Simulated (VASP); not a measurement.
**Ba: single point with BLYP**

The system is Ba.

```
CELL_PARAMETERS angstrom
-2.44500 2.44500 2.44500
2.44500 -2.44500 2.44500
2.44500 2.44500 -2.44500
ATOMIC_POSITIONS crystal
Ba 0.00000 0.00000 0.00000
```

* Program: VASP 6.6.1
* Task: single point
* Functional: BLYP
* Potentials or basis: VASP PAW PBE potentials, release 64 (Ba_sv)
* Cutoff: 520 eV
* k mesh: 14 × 14 × 14
* Occupations: fermi-dirac, width 0.1 eV
* Spin: no spin polarisation
* Dipole correction: no
* Further INCAR settings: ALGO = Normal; EDIFF = 1e-06; NBANDS = 11

```yaml
Pressure: 1.4 GPa
Band_gap_on_the_k_mesh: zero (bands 5 and 6 overlap by 1.21 eV)
```

Levels at points of the mesh, in eV from the Fermi level:
```tsv
k point	band 1	band 2	band 3	band 4	band 5	band 6	band 7	band 8	band 9	band 10
(0.00, 0.00, 0.00)	-28.85	-13.81	-13.81	-13.81	-2.72	1.79	1.79	1.79	3.23	3.23
(0.50, 0.00, 0.00)	-28.79	-14.38	-13.99	-13.81	-0.95	0.60	1.63	3.25	3.82	5.40
(0.50, 0.50, 0.50)	-28.74	-14.20	-14.20	-14.20	-0.70	-0.70	4.86	4.86	4.87	4.87
```

Wall time 53 s on 1 thread of Oxide Virtual Turin-like Processor, with other jobs on the host, peak memory 0.18 GiB.

Caveat: the PAW data sets were made with another functional, which shifts forces and pressure a little; spin-orbit coupling is left out, which moves the levels of the heavy elements.
